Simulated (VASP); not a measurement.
# Ni (P6_3/mmc) in VASP: further runs, part 2 of 3

VASP 6.6.1.

## Step 4: Single point, RPBE (volume scaled by 0.92)

INCAR

```
SYSTEM = Ni
PREC = Accurate
ENCUT = 520
EDIFF = 1E-6
ISMEAR = -1
SIGMA = 0.1
LREAL = .False.
LASPH = .True.
NELM = 80
ALGO = Normal
ISIF = 2
LWAVE = .False.
LCHARG = .True.
GGA = RP
LELF = .True.
LVHAR = .True.
NBANDS = 17
```

KPOINTS

```
Automatic mesh
0
Gamma
  16 16 9
  0 0 0
```

POSCAR

```
Ni
1.0
    2.4379021709      0.0000000000      0.0000000000
   -1.2189510855      2.1112852120      0.0000000000
    0.0000000000      0.0000000000      4.0074300112
Ni
2
Direct
    0.3333333333      0.6666666667      0.2500000000
    0.6666666667      0.3333333333      0.7500000000
```

Potentials or basis: VASP PAW PBE potentials, release 64 (Ni).

Command:

```sh
$ cat potpaw_PBE.64/Ni/POTCAR > POTCAR
$ mpirun -np 1 vasp_std > vasp.out
```

OUTCAR:

```text
SYSTEM = Ni
   PREC = Accurate
   ENCUT = 520
   EDIFF = 1E-6
   ISMEAR = -1
   LREAL = .False.
   LASPH = .True.
   NELM = 80
   ISIF = 2
   GGA = RP

 ion  position               nearest neighbor table
   1  0.333  0.667  0.250-   2 2.45   2 2.45   2 2.45   2 2.45   2 2.45   2 2.45
   2  0.667  0.333  0.750-   1 2.45   1 2.45   1 2.45   1 2.45   1 2.45   1 2.45

  LATTYP: Found a hexagonal cell.
 ALAT       =     2.4379021709
 C/A-ratio  =     1.6438026345

  Lattice vectors:

 A1 = (   2.4379021709,   0.0000000000,   0.0000000000)
 A2 = (  -1.2189510855,   2.1112852120,   0.0000000000)
 A3 = (   0.0000000000,   0.0000000000,   4.0074300112)

Analysis of symmetry for initial positions (statically):
=====================================================================
 Subroutine PRICEL returns:
 Original cell was already a primitive cell.

 Routine SETGRP: Setting up the symmetry group for a
 hexagonal supercell.

 Subroutine GETGRP returns: Found 24 space group operations
 (whereof 12 operations were pure point group operations)
 out of a pool of 24 trial point group operations.

The static configuration has the point symmetry D_3d.
 The point group associated with its full space group is D_6h.

Analysis of symmetry for dynamics (positions and initial velocities):
=====================================================================
 Subroutine PRICEL returns:
 Original cell was already a primitive cell.

 Routine SETGRP: Setting up the symmetry group for a
 hexagonal supercell.

 Subroutine GETGRP returns: Found 24 space group operations
 (whereof 12 operations were pure point group operations)
 out of a pool of 24 trial point group operations.

The dynamic configuration has the point symmetry D_3d.
 The point group associated with its full space group is D_6h.

 Subroutine INISYM returns: Found 24 space group operations
 (whereof 12 operations are pure point group operations),
 and found     1 'primitive' translations

----------------------------------------------------------------------------------------

                                     Primitive cell

  volume of cell :      20.6267

  direct lattice vectors                    reciprocal lattice vectors
     2.437902171  0.000000000  0.000000000     0.410188732  0.236822575  0.000000000
    -1.218951086  2.111285212  0.000000000     0.000000000  0.473645150  0.000000000
     0.000000000  0.000000000  4.007430011     0.000000000  0.000000000  0.249536485

  length of vectors
     2.437902171  2.437902171  4.007430011     0.473645150  0.473645150  0.249536485

  position of ions in fractional coordinates (direct lattice)
     0.333333333  0.666666667  0.250000000
     0.666666667  0.333333333  0.750000000

  ion indices of the primitive-cell ions
   primitive index   ion index
                 1           1
                 2           2

----------------------------------------------------------------------------------------

 KPOINTS: Automatic mesh

Automatic generation of k-mesh.
 Grid dimensions read from file:
 generate k-points for:   16   16    9

 Generating k-lattice:

  Cartesian coordinates                     Fractional coordinates (reciprocal lattice)
     0.025636796  0.014801411  0.000000000     0.062500000 -0.000000000  0.000000000
     0.000000000  0.029602822  0.000000000     0.000000000  0.062500000  0.000000000
     0.000000000  0.000000000  0.027726276     0.000000000  0.000000000  0.111111111

  Length of vectors
     0.029602822  0.029602822  0.027726276

  Shift w.r.t. Gamma in fractional coordinates (k-lattice)
     0.000000000  0.000000000  0.000000000

 Subroutine IBZKPT returns following result:
 ===========================================

 Found    150 irreducible k-points:

 Following reciprocal coordinates:
            Coordinates               Weight
  0.000000  0.000000  0.000000      1.000000
  0.062500 -0.000000  0.000000      6.000000
  0.125000 -0.000000  0.000000      6.000000
  0.187500 -0.000000  0.000000      6.000000
  0.250000 -0.000000  0.000000      6.000000
  0.312500 -0.000000  0.000000      6.000000
[... 16 lines left out ...]
  0.187500  0.187500  0.000000      6.000000
  0.250000  0.187500  0.000000     12.000000
 [... further k-points ...]
   k-points           NKPTS =    150   k-points in BZ     NKDIM =    150   number of bands    NBANDS=     17
   number of dos      NEDOS =    301   number of ions     NIONS =      2
   total plane-waves  NPLWV =   9720
   dimension x,y,z NGX =    18 NGY =   18 NGZ =   30
   dimension x,y,z NGXF=    36 NGYF=   36 NGZF=   60
   ions per type =               2
   NGX,Y,Z   is equivalent  to a cutoff of  12.27, 12.27, 12.45 a.u.
   NGXF,Y,Z  is equivalent  to a cutoff of  24.55, 24.55, 24.89 a.u.
 SYSTEM =  Ni
   PREC   = accura    normal or accurate (medium, high low for compatibility)
   ISTART =      0    job   : 0-new  1-cont  2-samecut
   ICHARG =      2    charge: 1-file 2-atom 10-const
   ISPIN  =      1    spin polarized calculation?
   LNONCOLLINEAR =      F non collinear calculations
   LSORBIT =      F    spin-orbit coupling
   LASPH  =      T    aspherical Exc in radial PAW
   ENCUT  =  520.0 eV  38.22 Ry    6.18 a.u.   4.53  4.53  7.45*2*pi/ulx,y,z
   NELM   =     80;   NELMIN=  2; NELMDL= -5     # of ELM steps
   EDIFF  = 0.1E-05   stopping-criterion for ELM
   LREAL  =      F    real-space projection
   EDIFFG = 0.1E-04   stopping-criterion for IOM
   NSW    =      0    number of steps for IOM
   IBRION =     -1    ionic relax: 0-MD 1-quasi-New 2-CG
   NFREE  =      0    steps in history (QN), initial steepest desc. (CG)
   ISIF   =      2    stress and relaxation
   ISYM   =      2    0-nonsym 1-usesym 2-fastsym
   POTIM  = 0.5000    time-step for ionic-motion
   TEBEG  =    0.0;   TEEND  =   0.0 temperature during run
   PSTRESS=    0.0 pullay stress
   NELECT =      20.0000    total number of electrons
   NUPDOWN=      -1.0000    fix difference up-down
   EMIN   =  10.00;   EMAX   =-10.00  energy-range for DOS
   EFERMI =   0.00;   METHOD = LEGACY
   ISMEAR =    -1;   SIGMA  =   0.10  broadening in eV -4-tet -1-fermi 0-gaus
   EFERMI_NEDOS =   21; number of points for ismear=-14 and -15
   IALGO  =     38    algorithm
   IMIX   =      4    mixing-type and parameters
     AMIX     =   0.40;   BMIX     =  1.00
     AMIX_MAG =   1.60;   BMIX_MAG =  1.00
  volume/ion in A,a.u.               =      10.31        69.60
  Fermi-wavevector in a.u.,A,eV,Ry     =   1.620349  3.062015 35.722498  2.625530
  Thomas-Fermi vector in A             =   2.714302
   LORBIT       =      0    0 simple, 1 ext, 2 COOP (PROOUT), +10 PAW based schemes
   GGA     = RP    functional components
   LHFCALC =     F    Hartree Fock is set to
   AEXX    =    0.0000 exact exchange contribution
   IVDW    =     0    specifies the selected vdW correction
   LEPSILON=     F    determine dielectric tensor
   LRPA    =     F    only Hartree local field effects (RPA)
 non-spin polarized calculation
  energy-cutoff  :      520.00
  volume of cell :       20.63
 maximum number of plane-waves:       570
   NGX =  9   NGY =  9   NGZ = 15

 number of electron      19.9999980 magnetization

 Free energy of the ion-electron system (eV)
  ---------------------------------------------------
  ext. energy  EPLUGINS =         0.00000000
  ---------------------------------------------------
  free energy    TOTEN  =        -9.74988579 eV

  energy without entropy =       -9.56595583  energy(sigma->0) =       -9.65792081

 E-fermi :  10.1584     XC(G=0): -13.4498

 val. band max:       10.1562724167   @ k =   0.5000  -0.0000   0.1111
 cond. band min:      10.1592133395   @ k =   0.5000  -0.0000   0.2222
 fundamental gap:      0.0029409228
 Fermi energy:        10.1583578105

 k-point     1 :       0.0000    0.0000    0.0000
  band No.  band energies     occupation
      1       0.9022      2.00000
      2       5.3995      2.00000
      3       8.1103      2.00000
      4       8.1994      2.00000
      5       8.1994      2.00000
      6       8.4970      2.00000
[... 9 lines left out ...]
     16      35.8936      0.00000
     17      36.2449      0.00000

 k-point     2 :       0.0625   -0.0000    0.0000
  band No.  band energies     occupation
      1       1.0444      2.00000
      2       5.4908      2.00000
      3       7.9999      2.00000
      4       8.2641      2.00000
      5       8.2899      2.00000
      6       8.4623      2.00000
[... 9 lines left out ...]
     16      34.3153      0.00000
     17      36.3018      0.00000
[... 421 lines left out ...]
 k-point    24 :       0.2500    0.1875    0.0000
  band No.  band energies     occupation
      1       5.1921      2.00000
      2       6.5652      2.00000
      3       6.6704      2.00000
      4       6.9872      2.00000
      5       7.9292      2.00000
      6       8.3504      2.00000
[... 9 lines left out ...]
     16      27.9142      0.00000
     17      29.5671      0.00000

 [... further k-points ...]
[... 5 lines left out ...]
  --------------------------------------------------------------------------------------
  -------------------------------------------------------------------------------------
  Total        2.3912747      2.3912747      2.3853136     -0.0000000      0.0000000      0.0000000
  in kB      185.7423419    185.7423419    185.2793196     -0.0000000      0.0000000      0.0000000
  external PRESSURE =     185.5880012 kB  Pullay stress =       0.0000000 kB

 VOLUME and BASIS-vectors are now :
 -----------------------------------------------------------------------------
  energy-cutoff  :      520.00
  volume of cell :       20.63
      direct lattice vectors                 reciprocal lattice vectors
     2.437902171  0.000000000  0.000000000     0.410188732  0.236822575  0.000000000
    -1.218951086  2.111285212  0.000000000     0.000000000  0.473645150  0.000000000
     0.000000000  0.000000000  4.007430011     0.000000000  0.000000000  0.249536485

 POSITION                                       TOTAL-FORCE (eV/Angst)
 -----------------------------------------------------------------------------------
     -0.00000      1.40752      1.00186         0.000000     -0.000000      0.000000
      1.21895      0.70376      3.00557        -0.000000      0.000000      0.000000
 -----------------------------------------------------------------------------------
    total drift:                               -0.000000      0.000000     -0.000000

  FREE ENERGIE OF THE ION-ELECTRON SYSTEM (eV)
  ---------------------------------------------------
  free  energy   TOTEN  =        -9.7498857913 eV

  energy  without entropy=       -9.5659558290  energy(sigma->0) =       -9.65792081
```

stdout:

```text
POSCAR found type information on POSCAR Ni
 POSCAR found :  1 types and       2 ions
 scaLAPACK will be used
 -----------------------------------------------------------------------------
|                                                                             |
|                                                                             |
|     You enforced a specific xc type in the INCAR file but a different       |
|     I HOPE YOU KNOW WHAT YOU ARE DOING!                                     |
|                                                                             |
 -----------------------------------------------------------------------------

 LDA part: xc-table for (Slater+PW92), standard interpolation
 POSCAR, INCAR and KPOINTS ok, starting setup
 FFT: planning ... GRIDC
 FFT: planning ... GRID_SOFT
 FFT: planning ... GRID
 WAVECAR not read
 entering main loop
```

It took 20 s on 1 thread of AMD EPYC 9R45 (Zen 5), shared host; peak memory 0.13 GiB.

Results:

```yaml
Free_energy: -9.7499 eV
Pressure: 18.6 GPa
Band_gap_on_the_k_mesh: zero (band 10 reaches 10.26 eV, above the bottom of band 11 at 9.73 eV)
```

Caveat: the PAW data sets were made with another functional, which shifts forces and pressure a little; the run has no spin polarisation.

[end of part 2 of 3]
